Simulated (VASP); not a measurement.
# Al5Co3Ni2 (P4/mmm) in VASP: single point with PBE

Aim: the single point of Al5Co3Ni2 with PBE.

All numbers are computed with VASP 6.6.1; they aren't measurements. Logs are shortened: lines on timing, memory, paths and dates and some standing lists are left out, and cuts for length are marked.

**1. The cell of the first run**

The structure is tetragonal, space group P4/mmm (No. 123). The conventional cell has a = 2.959 Å, b = 2.959 Å, c = 14.797 Å, α = 90.00°, β = 90.00°, γ = 90.00°. Al (site symmetry 4/mmm) has 8 Ni at 2.56 Å and 6 Al at 2.96 Å within 3.4 Å. Within 3.4 Å of Al (site symmetry 4mm) lie 4 Co at 2.56 Å and 4 Ni at 2.56 Å and 6 Al at 2.96 Å. Within 3.4 Å of Al (site symmetry 4mm) lie 8 Co at 2.56 Å and 6 Al at 2.96 Å. Co (site symmetry 4mm) has 8 Al at 2.56 Å and 1 Ni at 2.96 Å and 5 Co at 2.96 Å within 3.4 Å. Co (site symmetry 4/mmm) has 8 Al at 2.56 Å and 6 Co at 2.96 Å within 3.4 Å. Ni (site symmetry 4mm) has 8 Al at 2.56 Å and 5 Ni at 2.96 Å and 1 Co at 2.96 Å within 3.4 Å.

**2. Single point, PBE, collinear spin, ferromagnetic start**

The input, INCAR:

```
SYSTEM = Al5Co3Ni2
ALGO = All ; EDIFF = 1E-6
ENCUT = 540 ; GGA = PE
GGA_COMPAT = .FALSE. ; ISEARCH = 1
ISIF = 2 ; ISMEAR = 0
ISPIN = 2 ; KPAR = 4
LASPH = .TRUE. ; LCHARG = .FALSE.
LMAXMIX = 4 ; LORBIT = 11
LREAL = .FALSE. ; LWAVE = .FALSE.
MAGMOM = 0 0 0 0 0 3 3 3 2 2 ; NBANDS = 46
NELM = 300 ; PREC = Accurate
SIGMA = 0.1
```

The input, KPOINTS:

```
k-points
0
G
  6 6 2
  0 0 0
```

The input, POSCAR:

```
Al5Co3Ni2
1.0
    2.9593448800      0.0000000000      0.0000000000
    0.0000000000      2.9593448800      0.0000000000
    0.0000000000      0.0000000000     14.7967243900
Al Co Ni
5 3 2
Direct
    0.5000000000      0.5000000000      0.0000000000
    0.5000000000      0.5000000000      0.2000000000
    0.5000000000      0.5000000000      0.4000000000
    0.5000000000      0.5000000000      0.6000000000
    0.5000000000      0.5000000000      0.8000000000
    0.0000000000      0.0000000000      0.3000000000
    0.0000000000      0.0000000000      0.5000000000
    0.0000000000      0.0000000000      0.7000000000
    0.0000000000      0.0000000000      0.9000000000
    0.0000000000      0.0000000000      0.1000000000
```

Potentials or basis: VASP PAW PBE potentials, release 64 (Al, Co, Ni).

Started as:

```bash
cat potpaw_PBE.64/Al/POTCAR potpaw_PBE.64/Co/POTCAR potpaw_PBE.64/Ni/POTCAR > POTCAR
mpirun -np 4 vasp_std > vasp.out
```

OUTCAR:

```text
SYSTEM = Al5Co3Ni2
   EDIFF = 1E-6
   ENCUT = 540
   GGA = PE
   ISIF = 2
   ISMEAR = 0
   ISPIN = 2
   LASPH = .TRUE.
   LORBIT = 11
   LREAL = .FALSE.
   NELM = 300
   PREC = Accurate

 ion  position               nearest neighbor table
   1  0.500  0.500  0.000-   9 2.56  10 2.56   9 2.56  10 2.56   9 2.56  10 2.56   9 2.56  10 2.56
                             2 2.96   5 2.96
   2  0.500  0.500  0.200-   6 2.56   6 2.56   6 2.56   6 2.56  10 2.56  10 2.56  10 2.56  10 2.56
                             3 2.96   1 2.96
   3  0.500  0.500  0.400-   6 2.56   7 2.56   6 2.56   7 2.56   6 2.56   7 2.56   6 2.56   7 2.56
                             2 2.96   4 2.96
   4  0.500  0.500  0.600-   7 2.56   8 2.56   7 2.56   8 2.56   7 2.56   8 2.56   7 2.56   8 2.56
                             5 2.96   3 2.96
   5  0.500  0.500  0.800-   8 2.56   8 2.56   8 2.56   8 2.56   9 2.56   9 2.56   9 2.56   9 2.56
                             4 2.96   1 2.96
   6  0.000  0.000  0.300-   2 2.56   2 2.56   2 2.56   2 2.56   3 2.56   3 2.56   3 2.56   3 2.56
                            10 2.96   7 2.96
   7  0.000  0.000  0.500-   3 2.56   4 2.56   3 2.56   4 2.56   3 2.56   4 2.56   3 2.56   4 2.56
                             6 2.96   8 2.96
   8  0.000  0.000  0.700-   5 2.56   5 2.56   5 2.56   5 2.56   4 2.56   4 2.56   4 2.56   4 2.56
                             9 2.96   7 2.96
   9  0.000  0.000  0.900-   1 2.56   5 2.56   1 2.56   5 2.56   1 2.56   5 2.56   1 2.56   5 2.56
                             8 2.96  10 2.96
  10  0.000  0.000  0.100-   1 2.56   2 2.56   1 2.56   2 2.56   1 2.56   2 2.56   1 2.56   2 2.56
                             6 2.96   9 2.96

  LATTYP: Found a simple tetragonal cell.
 ALAT       =     2.9593448800
 C/A-ratio  =     4.9999999966

  Lattice vectors:

 A1 = (   2.9593448800,   0.0000000000,   0.0000000000)
 A2 = (   0.0000000000,   2.9593448800,   0.0000000000)
 A3 = (   0.0000000000,   0.0000000000,  14.7967243900)

Analysis of symmetry for initial positions (statically):
=====================================================================
 Subroutine PRICEL returns:
 Original cell was already a primitive cell.

 Routine SETGRP: Setting up the symmetry group for a
 simple tetragonal supercell.

 Subroutine GETGRP returns: Found 16 space group operations
 (whereof 16 operations were pure point group operations)
 out of a pool of 16 trial point group operations.

The static configuration has the point symmetry D_4h.

Analysis of symmetry for dynamics (positions and initial velocities):
=====================================================================
 Subroutine PRICEL returns:
 Original cell was already a primitive cell.
[... 188 lines left out ...]
 fundamental gap:      0.0835210407
 Fermi energy:         9.0432420908

 spin component 1

 k-point     1 :       0.0000    0.0000    0.0000
  band No.  band energies     occupation
      1      -1.3838      1.00000
      2      -0.6466      1.00000
      3      -0.6121      1.00000
      4       1.3328      1.00000
      5       1.3698      1.00000
      6       4.2357      1.00000
[... 909 lines left out ...]
     42      11.5606      0.00000
     43      11.9615      0.00000
 Fermi energy:         9.0432420908

 spin component 2

 k-point     1 :       0.0000    0.0000    0.0000
  band No.  band energies     occupation
      1      -1.3946      1.00000
      2      -0.6410      1.00000
      3      -0.6387      1.00000
      4       1.3217      1.00000
      5       1.3592      1.00000
      6       4.2403      1.00000
[... 909 lines left out ...]
     42      11.5844      0.00000
     43      11.9923      0.00000
 [bands above 43 left out]

------------------------ aborting loop because EDIFF is reached ----------------------------------------

  FORCE on cell =-STRESS in cart. coord.  units (eV):
  Direction    XX          YY          ZZ          XY          YZ          ZX
  --------------------------------------------------------------------------------------
  -------------------------------------------------------------------------------------
  Total      -10.3574261    -10.3574261     -9.7911402      0.0000000      0.0000000      0.0000000
  in kB     -128.0576947   -128.0576947   -121.0562190      0.0000000      0.0000000      0.0000000
  external PRESSURE =    -125.7238694 kB  Pullay stress =       0.0000000 kB

 VOLUME and BASIS-vectors are now :
 -----------------------------------------------------------------------------
  energy-cutoff  :      540.00
  volume of cell :      129.59
      direct lattice vectors                 reciprocal lattice vectors
     2.959344880  0.000000000  0.000000000     0.337912626  0.000000000  0.000000000
     0.000000000  2.959344880  0.000000000     0.000000000  0.337912626  0.000000000
     0.000000000  0.000000000 14.796724390     0.000000000  0.000000000  0.067582525

 POSITION                                       TOTAL-FORCE (eV/Angst)
 -----------------------------------------------------------------------------------
      1.47967      1.47967      0.00000         0.000000      0.000000      0.000000
      1.47967      1.47967      2.95934         0.000000     -0.000000      0.384090
      1.47967      1.47967      5.91869         0.000000      0.000000      0.017173
      1.47967      1.47967      8.87803         0.000000     -0.000000     -0.017173
      1.47967      1.47967     11.83738         0.000000      0.000000     -0.384090
      0.00000      0.00000      4.43902         0.000000      0.000000     -0.013588
      0.00000      0.00000      7.39836         0.000000      0.000000      0.000000
      0.00000      0.00000     10.35771         0.000000      0.000000      0.013588
      0.00000      0.00000     13.31705         0.000000     -0.000000     -0.037450
      0.00000      0.00000      1.47967        -0.000000     -0.000000      0.037450
 -----------------------------------------------------------------------------------
    total drift:                                0.000000      0.000000      0.000000

  FREE ENERGIE OF THE ION-ELECTRON SYSTEM (eV)
  ---------------------------------------------------
  free  energy   TOTEN  =       -56.4572638134 eV

  energy  without entropy=      -56.4354276865  energy(sigma->0) =      -56.44634575

 total charge

# of ion       s       p       d       tot
------------------------------------------
    1        0.378   0.381   0.000   0.759
    2        0.381   0.381   0.000   0.762
    3        0.383   0.383   0.000   0.766
    4        0.383   0.383   0.000   0.766
    5        0.381   0.381   0.000   0.762
    6        0.397   0.418   7.440   8.255
    7        0.396   0.418   7.439   8.253
    8        0.397   0.418   7.440   8.255
    9        0.445   0.448   8.437   9.331
   10        0.445   0.448   8.437   9.331
--------------------------------------------------
tot          3.988   4.060  39.194  47.242

 magnetization (x)

# of ion       s       p       d       tot
------------------------------------------
    1       -0.000  -0.001   0.000  -0.001
    2       -0.002  -0.004   0.000  -0.006
    3       -0.000  -0.000   0.000  -0.001
    4       -0.000  -0.000   0.000  -0.001
    5       -0.002  -0.004   0.000  -0.006
    6        0.002  -0.008   0.406   0.400
    7       -0.001   0.007  -0.366  -0.361
    8        0.002  -0.008   0.406   0.400
    9        0.001  -0.001   0.002   0.002
   10        0.001  -0.001   0.002   0.002
--------------------------------------------------
tot          0.000  -0.021   0.449   0.428
```

OSZICAR:

```text
N       E                     dE             d eps       ncg     rms           ort
DAV:   1     0.395057514104E+03    0.39506E+03   -0.29611E+04   920   0.168E+03
[... 13 lines left out ...]
CGA: 107    -0.564572536667E+02   -0.34973E-05   -0.34987E-05   920   0.493E-04  -0.768E-07
CGA: 108    -0.564572566576E+02   -0.29909E-05   -0.29975E-05   920   0.304E-04   0.783E-07
CGA: 109    -0.564572582495E+02   -0.15918E-05   -0.15886E-05   920   0.131E-04  -0.520E-07
CGA: 110    -0.564572610439E+02   -0.27944E-05   -0.27244E-05   920   0.886E-05   0.616E-06
CGA: 111    -0.564572615634E+02   -0.51952E-06   -0.51991E-06   920   0.114E-04   0.181E-07
CGA: 112    -0.564572631349E+02   -0.15714E-05   -0.15615E-05   920   0.386E-05   0.275E-06
CGA: 113    -0.564572638134E+02   -0.67849E-06   -0.66966E-06   920   0.503E-05   0.111E-06
   1 F= -.56457264E+02 E0= -.56446346E+02  d E =-.218361E-01  mag=     0.3676
```

stdout:

```text
POSCAR found type information on POSCAR AlCoNi
 POSCAR found :  3 types and      10 ions
 scaLAPACK will be used
 LDA part: xc-table for (Slater+PW92), standard interpolation
[... 95 lines left out ...]
 gam= 1.161 trial= 0.159  step=  0.1000 mean=  0.1587
 gam= 0.331 g(H,U,f)=  0.133E-02 0.100E-02 0.826E-03 ort(H,U,f) =-0.281E-03-0.321E-03 0.619E-03
 gam= 0.331 trial= 0.153  step=  0.1958 mean=  0.1529
 gam= 2.371 g(H,U,f)=  0.146E-02 0.407E-02 0.197E-02 ort(H,U,f) = 0.720E-03 0.422E-03-0.115E-02
 gam= 2.371 trial= 0.157  step=  0.1394 mean=  0.1572
 gam= 0.382 g(H,U,f)=  0.659E-03 0.127E-02 0.934E-03 ort(H,U,f) =-0.456E-03-0.620E-03 0.101E-02
 gam= 0.382 trial= 0.155  step=  0.0905 mean=  0.1554
 gam= 0.541 g(H,U,f)=  0.529E-03 0.
```

Wall time 8 min (4 MPI ranks of Intel Xeon 6975P-C (Granite Rapids), shared host); peak memory 0.6 GiB.

What came out:

- Free energy: -56.4573 eV
- Pressure: -12.6 GPa
- Largest force: 0.384 eV/Å
- Net moment: 0.37 μB per cell
- Site moments: Al -0.00, -0.01 (each value once); Co +0.40, -0.36 (each value once); Ni +0.00 μB
- Valence electrons inside the program's atomic spheres: Al 0.76, 0.77 (each value once); Co 8.26, 8.25 (each value once); Ni 9.33

Forces on the atoms (eV/Å):
```
Al   0.000  0.000  0.000
Al   0.000  0.000  0.384
Al   0.000  0.000  0.017
Al   0.000  0.000 -0.017
Al   0.000  0.000 -0.384
Co   0.000  0.000 -0.014
Co   0.000  0.000  0.000
Co   0.000  0.000  0.014
Ni   0.000  0.000 -0.037
Ni   0.000  0.000  0.037
```

Caveat: the cell stands under tension.
